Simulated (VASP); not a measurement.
# TePt in VASP: further runs

Aim: see how the results for TePt move with the level of theory and the settings. Levels: HF, PBE, r2SCAN+U. Tasks: single point.

Everything below comes from runs of VASP 6.6.1. Logs are shortened: lines on timing, memory, paths and dates and some standing lists are left out, and cuts for length are marked.

**1. The cell of the first run**

It takes space group Pm-3m (No. 221, cubic). Conventional cell: a = 3.493 Å, b = 3.493 Å, c = 3.493 Å, α = 90.00°, β = 90.00°, γ = 90.00°. Within 4.0 Å of Pt (site symmetry m-3m) lie 8 Te at 3.03 Å and 6 Pt at 3.49 Å. Within 4.0 Å of Te (site symmetry m-3m) lie 8 Pt at 3.03 Å and 6 Te at 3.49 Å.

**2. Single point, HF**

File POSCAR:

```
TePt
1.0
    3.4930594992      0.0000000000      0.0000000000
    0.0000000000      3.4930594992      0.0000000000
    0.0000000000      0.0000000000      3.4930594992
Pt Te
1 1
Direct
    0.0000000000      0.0000000000      0.0000000000
    0.5000000000      0.5000000000      0.5000000000
```

File INCAR.step1:

```
ALGO = Normal
EDIFF = 1E-5
ENCUT = 400
GGA = PE
GGA_COMPAT = F
ISIF = 2
ISMEAR = -1
LASPH = T
LCHARG = F
LREAL = F
LWAVE = T
NBANDS = 15
NELM = 120
PREC = Accurate
SIGMA = 0.05
```

File INCAR.step2:

```
AEXX = 1.0
AGGAC = 0.0
ALDAC = 0.0
ALGO = Normal
EDIFF = 1E-6
ENCUT = 400
GGA = PE
GGA_COMPAT = F
ISIF = 2
ISMEAR = -1
ISTART = 1
LASPH = T
LCHARG = F
LHFCALC = T
LREAL = F
LWAVE = F
NBANDS = 15
NELM = 120
PREC = Accurate
PRECFOCK = Normal
SIGMA = 0.05
```

File KPOINTS:

```
k-points
0
Gamma
  4 4 4
```

Potentials or basis: VASP PAW PBE potentials, release 64 (Pt, Te).

Command:

```console
$ cat potpaw_PBE.64/Pt/POTCAR potpaw_PBE.64/Te/POTCAR > POTCAR
$ cp INCAR.step1 INCAR
$ mpirun -np 1 vasp_std > vasp.out
$ cp INCAR.step2 INCAR
$ mpirun -np 1 vasp_std > vasp.out
```

OUTCAR:

```text
AEXX = 1.0
   EDIFF = 1E-6
   ENCUT = 400
   GGA = PE
   ISIF = 2
   ISMEAR = -1
   ISTART = 1
   LASPH = T
   LHFCALC = T
   LREAL = F
   NELM = 120
   PREC = Accurate
   PRECFOCK = Normal

 ion  position               nearest neighbor table
   1  0.000  0.000  0.000-   2 3.03   2 3.03   2 3.03   2 3.03   2 3.03   2 3.03   2 3.03   2 3.03

   2  0.500  0.500  0.500-   1 3.03   1 3.03   1 3.03   1 3.03   1 3.03   1 3.03   1 3.03   1 3.03

  LATTYP: Found a simple cubic cell.
 ALAT       =     3.4930594992

  Lattice vectors:

 A1 = (   3.4930594992,   0.0000000000,   0.0000000000)
 A2 = (   0.0000000000,   3.4930594992,   0.0000000000)
 A3 = (   0.0000000000,   0.0000000000,   3.4930594992)

Analysis of symmetry for initial positions (statically):
=====================================================================
 Subroutine PRICEL returns:
 Original cell was already a primitive cell.

 Routine SETGRP: Setting up the symmetry group for a
 simple cubic supercell.

 Subroutine GETGRP returns: Found 48 space group operations
 (whereof 48 operations were pure point group operations)
 out of a pool of 48 trial point group operations.

The static configuration has the point symmetry O_h .

Analysis of symmetry for dynamics (positions and initial velocities):
=====================================================================
 Subroutine PRICEL returns:
 Original cell was already a primitive cell.

 Routine SETGRP: Setting up the symmetry group for a
 simple cubic supercell.

 Subroutine GETGRP returns: Found 48 space group operations
 (whereof 48 operations were pure point group operations)
 out of a pool of 48 trial point group operations.

The dynamic configuration has the point symmetry O_h .

 Subroutine INISYM returns: Found 48 space group operations
 (whereof 48 operations are pure point group operations),
 and found     1 'primitive' translations

----------------------------------------------------------------------------------------

                                     Primitive cell

  volume of cell :      42.6204

  direct lattice vectors                    reciprocal lattice vectors
     3.493059499  0.000000000  0.000000000     0.286281983  0.000000000  0.000000000
     0.000000000  3.493059499  0.000000000     0.000000000  0.286281983  0.000000000
     0.000000000  0.000000000  3.493059499     0.000000000  0.000000000  0.286281983

  length of vectors
     3.493059499  3.493059499  3.493059499     0.286281983  0.286281983  0.286281983

  position of ions in fractional coordinates (direct lattice)
     0.000000000  0.000000000  0.000000000
     0.500000000  0.500000000  0.500000000

  ion indices of the primitive-cell ions
   primitive index   ion index
                 1           1
                 2           2

----------------------------------------------------------------------------------------

 KPOINTS: k-points

Automatic generation of k-mesh.
 Grid dimensions read from file:
 generate k-points for:    4    4    4

 Generating k-lattice:

  Cartesian coordinates                     Fractional coordinates (reciprocal lattice)
     0.071570496  0.000000000  0.000000000     0.250000000  0.000000000  0.000000000
     0.000000000  0.071570496  0.000000000     0.000000000  0.250000000  0.000000000
     0.000000000  0.000000000  0.071570496     0.000000000  0.000000000  0.250000000

  Length of vectors
     0.071570496  0.071570496  0.071570496

  Shift w.r.t. Gamma in fractional coordinates (k-lattice)
     0.000000000  0.000000000  0.000000000

 Subroutine IBZKPT returns following result:
 ===========================================

 Found     10 irreducible k-points:

 Following reciprocal coordinates:
            Coordinates               Weight
  0.000000  0.000000  0.000000      1.000000
  0.250000  0.000000  0.000000      6.000000
  0.500000  0.000000  0.000000      3.000000
  0.250000  0.250000  0.000000     12.000000
  0.500000  0.250000  0.000000     12.000000
  0.500000  0.500000  0.000000      3.000000
  0.250000  0.250000  0.250000      8.000000
  0.500000  0.250000  0.250000     12.000000
  0.500000  0.500000  0.250000      6.000000
  0.500000  0.500000  0.500000      1.000000
   k-points           NKPTS =     10   k-points in BZ     NKDIM =     64   number of bands    NBANDS=     15
   number of dos      NEDOS =    301   number of ions     NIONS =      2
   total plane-waves  NPLWV =  13824
   dimension x,y,z NGX =    24 NGY =   24 NGZ =   24
   dimension x,y,z NGXF=    48 NGYF=   48 NGZF=   48
   ions per type =               1   1
   NGX,Y,Z   is equivalent  to a cutoff of  11.42, 11.42, 11.42 a.u.
   NGXF,Y,Z  is equivalent  to a cutoff of  22.84, 22.84, 22.84 a.u.
 SYSTEM =  unknown system
   PREC   = accura    normal or accurate (medium, high low for compatibility)
   ISTART =      1    job   : 0-new  1-cont  2-samecut
   ICHARG =      0    charge: 1-file 2-atom 10-const
[... 72 lines left out ...]
      2       0.9933      2.00000
      3       0.9933      2.00000
      4       4.0276      2.00000
      5       4.0276      2.00000
      6       4.0276      2.00000
      7       7.4033      2.00000
      8       7.4033      2.00000
      9       7.4033      2.00000
     10      12.5737      0.00000
     11      21.1501      0.00000
     12      21.1501      0.00000
     13      26.9354      0.00000
     14      30.1769      0.00000
     15      30.1888      0.00000

 k-point     2 :       0.2500    0.0000    0.0000
  band No.  band energies     occupation
      1     -10.2632      2.00000
      2      -0.1171      2.00000
      3       1.1625      2.00000
      4       2.5521      2.00000
      5       2.5521      2.00000
      6       3.8657      2.00000
      7       4.0118      2.00000
      8      12.4994      0.00000
      9      12.4994      0.00000
     10      15.2321      0.00000
     11      20.3825      0.00000
     12      24.0065      0.00000
     13      24.5996      0.00000
     14      25.0187      0.00000
     15      25.0187      0.00000

 k-point     3 :       0.5000    0.0000    0.0000
  band No.  band energies     occupation
      1      -8.9299      2.00000
      2      -2.9825      2.00000
      3       1.3418      2.00000
      4       1.7576      2.00000
      5       1.7576      2.00000
      6       4.0092      2.00000
      7       4.2356      2.00000
      8      15.3245      0.00000
      9      15.3245      0.00000
     10      16.1256      0.00000
     11      19.6751      0.00000
     12      21.2639      0.00000
     13      21.5797      0.00000
     14      21.5797      0.00000
     15      28.8321      0.00000

 k-point     4 :       0.2500    0.2500    0.0000
  band No.  band energies     occupation
      1      -9.5192      2.00000
      2      -0.0725      2.00000
      3       0.9252      2.00000
      4       1.9252      2.00000
      5       2.6225      2.00000
      6       3.5190      2.00000
      7       5.0431      2.00000
      8       5.6391      2.00000
      9      13.5423      0.00000
     10      18.1840      0.00000
     11      19.0895      0.00000
     12      23.4888      0.00000
     13      24.5076      0.00000
     14      25.3756      0.00000
     15      26.3894      0.00000
[... 55 lines left out ...]
 k-point     8 :       0.5000    0.2500    0.2500
  band No.  band energies     occupation
      1      -7.8902      2.00000
      2      -1.1141      2.00000
      3       0.0861      2.00000
      4       2.3528      2.00000
      5       3.0711      2.00000
      6       3.7318      2.00000
      7       4.5887      2.00000
      8       4.8949      2.00000
      9      13.3833      0.00000
     10      16.2433      0.00000
     11      17.9940      0.00000
     12      20.8879      0.00000
     13      24.4457      0.00000
     14      26.1129      0.00000
     15      26.2428      0.00000

 k-point     9 :       0.5000    0.5000    0.2500
  band No.  band energies     occupation
      1      -7.1053      2.00000
      2      -0.6801      2.00000
      3      -0.6801      2.00000
      4       1.6125      2.00000
      5       2.6234      2.00000
      6       3.9525      2.00000
      7       5.9838      2.00000
      8       5.9838      2.00000
      9      12.9948      0.00000
     10      13.1731      0.00000
     11      19.5070      0.00000
     12      19.5070      0.00000
     13      22.2179      0.00000
     14      24.2400      0.00000
     15      29.5019      0.00000

 k-point    10 :       0.5000    0.5000    0.5000
  band No.  band energies     occupation
      1      -5.7190      2.00000
      2      -1.3662      2.00000
      3      -1.3662      2.00000
      4      -1.3662      2.00000
      5       4.0461      2.00000
      6       4.0461      2.00000
      7      13.0758      0.00000
      8      13.0758      0.00000
      9      13.0758      0.00000
     10      14.3329      0.00000
     11      14.3329      0.00000
     12      14.3329      0.00000
     13      17.5834      0.00000
     14      25.0489      0.00000
     15      35.0600      0.00000

------------------------ aborting loop because EDIFF is reached ----------------------------------------

  FORCE on cell =-STRESS in cart. coord.  units (eV):
  Direction    XX          YY          ZZ          XY          YZ          ZX
  --------------------------------------------------------------------------------------
  -------------------------------------------------------------------------------------
  Total       -2.1733468     -2.1733468     -2.1733468      0.0000000     -0.0000000     -0.0000000
  in kB      -81.6999245    -81.6999245    -81.6999245      0.0000000     -0.0000000     -0.0000000
  external PRESSURE =     -81.6999245 kB  Pullay stress =       0.0000000 kB

 VOLUME and BASIS-vectors are now :
 -----------------------------------------------------------------------------
  energy-cutoff  :      400.00
  volume of cell :       42.62
      direct lattice vectors                 reciprocal lattice vectors
     3.493059499  0.000000000  0.000000000     0.286281983  0.000000000  0.000000000
     0.000000000  3.493059499  0.000000000     0.000000000  0.286281983  0.000000000
     0.000000000  0.000000000  3.493059499     0.000000000  0.000000000  0.286281983

 POSITION                                       TOTAL-FORCE (eV/Angst)
 -----------------------------------------------------------------------------------
      0.00000      0.00000      0.00000         0.000000      0.000000      0.000000
      1.74653      1.74653      1.74653         0.000000      0.000000      0.000000
 -----------------------------------------------------------------------------------
    total drift:                               -0.000000      0.000000     -0.000000

  FREE ENERGIE OF THE ION-ELECTRON SYSTEM (eV)
  ---------------------------------------------------
  free  energy   TOTEN  =       -19.4874030525 eV

  energy  without entropy=      -19.4844193923  energy(sigma->0) =      -19.48591122
```

It took 5.9 min on 1 thread of Intel Xeon 8481C, shared host; peak memory 0.15 GiB.

What came out:

```yaml
Free_energy: -19.4874 eV
Pressure: -8.2 GPa
Band_gap_on_the_k_mesh: zero (bands 8 and 9 overlap by 7.92 eV)
```

Levels at points of the mesh, in eV from the Fermi level:
```csv
k point,band 4,band 5,band 6,band 7,band 8,band 9,band 10,band 11,band 12,band 13
"(0.00, 0.00, 0.00)",-6.95,-6.95,-6.95,-3.58,-3.58,-3.58,1.59,10.17,10.17,15.95
"(0.50, 0.00, 0.00)",-9.22,-9.22,-6.97,-6.75,4.34,4.34,5.14,8.69,10.28,10.60
"(0.50, 0.50, 0.00)",-9.51,-7.88,-7.88,-7.10,-6.50,-0.03,2.42,11.06,12.72,12.72
"(0.50, 0.50, 0.50)",-12.35,-6.94,-6.94,2.09,2.09,2.09,3.35,3.35,3.35,6.60
```

Caveat: the k points lie up to 0.45 Å⁻¹ apart, too coarse for converged energies and pressures of a metal; the PAW data sets were made with another functional, which shifts forces and pressure a little; spin-orbit coupling is left out, which moves the levels of the heavy elements.

**3. Single point, PBE (atoms moved at random)**

File INCAR:

```
SYSTEM = TePt
ALGO = Normal ; EDIFF = 1E-6
ENCUT = 500 ; GGA = PE
GGA_COMPAT = .False. ; ISIF = 2
ISMEAR = -1 ; LASPH = .True.
LCHARG = .True. ; LELF = .True.
LREAL = .False. ; LVHAR = .True.
LWAVE = .False. ; NBANDS = 15
NELM = 120 ; PREC = Accurate
SIGMA = 0.05
```

File KPOINTS:

```
k-points
0
Gamma
  8 8 8
  0 0 0
```

File POSCAR:

```
TePt
1.0
    3.5591902800      0.0000000000      0.0000000000
    0.0000000000      3.5591902800      0.0000000000
    0.0000000000      0.0000000000      3.5591902800
Pt Te
1 1
Direct
    0.0092470000      0.0019700000     -0.0026300000
    0.4883540000      0.5016270000      0.5002610000
```

Potentials or basis: VASP PAW PBE potentials, release 64 (Pt, Te).

Command:

```console
$ cat potpaw_PBE.64/Pt/POTCAR potpaw_PBE.64/Te/POTCAR > POTCAR
$ mpirun -np 1 vasp_std > vasp.out
```

Run time: 2 min. Hardware: 1 thread of Intel Xeon 8481C, shared host; peak memory 0.3 GiB.

The run converged. Its results:

```
Free energy            : -8.7674 eV
Pressure               : -9.8 GPa
Largest force          : 0.100 eV/Å
Band gap on the k mesh : zero (bands 8 and 9 overlap by 3.13 eV)
```

Forces in eV/Å, atoms in the order of the input:
```
Pt   0.099  0.002 -0.013
Te  -0.099 -0.002  0.013
```

Levels at points of the mesh, in eV from the Fermi level:
| k point | band 6 | band 7 | band 8 | band 9 | band 10 | band 11 |
| --- | --- | --- | --- | --- | --- | --- |
| (0.00, 0.00, 0.00) | -2.20 | -1.20 | -1.20 | -1.19 | -0.09 | 6.60 |
| (0.50, 0.00, 0.00) | -2.14 | -1.48 | 1.94 | 1.94 | 4.21 | 4.77 |
| (0.00, 0.50, 0.00) | -2.14 | -1.49 | 1.90 | 1.96 | 4.24 | 4.76 |
| (0.00, 0.00, 0.50) | -2.14 | -1.49 | 1.90 | 1.96 | 4.24 | 4.76 |
| (0.50, 0.50, 0.00) | -2.73 | -1.93 | -1.50 | -0.36 | 0.62 | 7.84 |
| (0.00, 0.50, 0.50) | -2.72 | -1.95 | -1.50 | -0.37 | 0.63 | 7.88 |
| (0.50, 0.00, 0.50) | -2.73 | -1.93 | -1.50 | -0.36 | 0.62 | 7.84 |
| (0.50, 0.50, 0.50) | -1.46 | 0.81 | 0.81 | 0.89 | 1.34 | 1.49 |

Caveat: the cell differs from its parent crystal (atoms moved at random); the cell stands under tension; spin-orbit coupling is left out, which moves the levels of the heavy elements.

**4. Single point, r2SCAN+U**

This run uses another cell than the first one, of 22.54 Å³/atom.

File POSCAR:

```
TePt
1.0
    3.5591902800      0.0000000000      0.0000000000
    0.0000000000      3.5591902800      0.0000000000
    0.0000000000      0.0000000000      3.5591902800
Pt Te
1 1
Direct
    0.0000000000      0.0000000000      0.0000000000
    0.5000000000      0.5000000000      0.5000000000
```

File INCAR.step1:

```
SYSTEM = TePt
  ALGO = Normal
  EDIFF = 1E-5
  ENCUT = 550
  GGA = PE
  GGA_COMPAT = .FALSE.
  ISMEAR = -1
  LASPH = .TRUE.
  LCHARG = .FALSE.
  LDAU = .TRUE.
  LDAUJ = 0 0
  LDAUL = 2 -1
  LDAUTYPE = 2
  LDAUU = 8 0
  LMAXMIX = 4
  LREAL = .FALSE.
  LWAVE = .TRUE.
  NBANDS = 15
  NELM = 200
  PREC = Accurate
  SIGMA = 0.05
```

File INCAR.step2:

```
SYSTEM = TePt
  ALGO = Normal
  EDIFF = 1E-6
  ENCUT = 550
  GGA_COMPAT = .FALSE.
  ISIF = 2
  ISMEAR = -1
  ISTART = 1
  LASPH = .TRUE.
  LCHARG = .TRUE.
  LDAU = .TRUE.
  LDAUJ = 0 0
  LDAUL = 2 -1
  LDAUPRINT = 1
  LDAUTYPE = 2
  LDAUU = 8 0
  LELF = .TRUE.
  LMAXMIX = 4
  LMIXTAU = .TRUE.
  LREAL = .FALSE.
  LVHAR = .TRUE.
  LWAVE = .FALSE.
  METAGGA = R2SCAN
  NBANDS = 15
  NELM = 200
  PREC = Accurate
  SIGMA = 0.05
```

File KPOINTS:

```
k-points
0
G
  8 8 8
  0 0 0
```

Command:

```console
$ cat potpaw_PBE.64/Pt/POTCAR potpaw_PBE.64/Te/POTCAR > POTCAR
$ cp INCAR.step1 INCAR
$ mpirun -np 1 vasp_std > vasp.out
$ cp INCAR.step2 INCAR
$ mpirun -np 1 vasp_std > vasp.out
```

It took 57 s on 1 thread of Intel Xeon 8481C, shared host; peak memory 0.18 GiB.

The run converged. Its results:

- Free energy: -71.5867 eV
- Pressure: -13.6 GPa
- Band gap on the k mesh: zero (bands 8 and 9 overlap by 2.81 eV)

Levels at points of the mesh, in eV from the Fermi level:
```
           k point  band 4  band 5  band 6  band 7  band 8  band 9  band 10  band 11  band 12  band 13
(0.00, 0.00, 0.00)   -3.47   -3.47   -3.47   -0.88   -0.88   -0.88     1.26     7.06     7.06    14.08
(0.50, 0.00, 0.00)   -4.66   -4.66   -3.42   -3.10    1.89    1.89     5.64     5.94     6.38     7.74
(0.50, 0.50, 0.00)   -4.76   -3.95   -3.95   -3.40   -2.98    0.05     0.85     9.36     9.36     9.38
(0.50, 0.50, 0.50)   -6.51   -3.37   -3.37    0.38    0.38    0.38     2.62     2.62     2.62     2.93
```

Eigenvalues of the final occupation matrices:
| site | spin | trace | eigenvalues |
| --- | --- | --- | --- |
| site 1 d | 1 | 4.58 | 0.89 0.89 0.89 0.96 0.96 |
| site 1 d | 2 | 4.58 | 0.89 0.89 0.89 0.96 0.96 |

Caveat: the cell stands under tension; the PAW data sets were made with another functional, which shifts forces and pressure a little; spin-orbit coupling is left out, which moves the levels of the heavy elements; U without spin polarisation on a metal has little footing; the U is typed as a test and isn't derived for this compound.

**5. Single point, PBE**

This run uses another cell than the first one, of 22.54 Å³/atom.

File INCAR:

```
PREC = Accurate ; ENCUT = 500
EDIFF = 1E-6 ; ISMEAR = -1
SIGMA = 0.05 ; LREAL = F
LASPH = T ; NELM = 120
ALGO = Normal ; ISIF = 2
LWAVE = F ; LCHARG = F
GGA = PE ; NBANDS = 15
GGA_COMPAT = F
```

File KPOINTS:

```
Automatic mesh
0
Gamma
  8 8 8
```

POSCAR is that of step 4.

Command:

```console
$ cat potpaw_PBE.64/Pt/POTCAR potpaw_PBE.64/Te/POTCAR > POTCAR
$ mpirun -np 1 vasp_std > vasp.out
```

It took 18 s on 1 thread of Intel Xeon 8481C, shared host; peak memory 0.17 GiB.

Results (log left out):

| Quantity | Value |
| --- | --- |
| Free energy | -8.7636 eV |
| Pressure | -9.9 GPa |
| Band gap on the k mesh | zero (bands 8 and 9 overlap by 3.17 eV) |

Levels at points of the mesh, in eV from the Fermi level:
| k point | band 5 | band 6 | band 7 | band 8 | band 9 | band 10 | band 11 | band 12 |
| --- | --- | --- | --- | --- | --- | --- | --- | --- |
| (0.00, 0.00, 0.00) | -2.19 | -2.19 | -1.22 | -1.22 | -1.22 | -0.09 | 6.63 | 6.63 |
| (0.50, 0.00, 0.00) | -3.36 | -2.13 | -1.48 | 1.95 | 1.95 | 4.21 | 4.77 | 5.45 |
| (0.50, 0.50, 0.00) | -2.73 | -2.73 | -1.93 | -1.50 | -0.36 | 0.60 | 7.88 | 7.88 |
| (0.50, 0.50, 0.50) | -1.46 | -1.46 | 0.89 | 0.89 | 0.89 | 1.41 | 1.41 | 1.41 |

Caveat: the cell stands under tension; spin-orbit coupling is left out, which moves the levels of the heavy elements.

**6. Summary**

```tsv
level	U	cell	k mesh	cutoff (eV)	grid for exact exchange (PRECFOCK)	share of exact exchange	gap on the mesh (eV)	pressure (GPa)
HF	-	a = 3.493 Å, 2 atoms, atomic positions A	4 × 4 × 4	400	Normal	1	none	-8.2
PBE	-	a = 3.559 Å, 2 atoms, atomic positions B	8 × 8 × 8	500	-	-	none	-9.8
r2SCAN+U	Pt d U = 8.0 eV	a = 3.559 Å, 2 atoms, atomic positions A	8 × 8 × 8	550	-	-	none	-13.6
PBE	-	a = 3.559 Å, 2 atoms, atomic positions A	8 × 8 × 8	500	-	-	none	-9.9
```

Alike in all rows: task single point; potentials or basis VASP PAW PBE potentials, release 64 (Pt, Te); no spin polarisation; smearing fermi-dirac 0.05 eV.

Caveats: some runs use coarse meshes; spin-orbit coupling is left out, which moves the levels of the heavy elements; the cell stands under tension (at least some runs); the PAW data sets were made with another functional, which shifts forces and pressure a little (at least some runs); U without spin polarisation on a metal has little footing (at least some runs); the U is typed as a test and isn't derived for this compound (at least some runs).

Absolute energies hang on the potentials; compare differences alone.
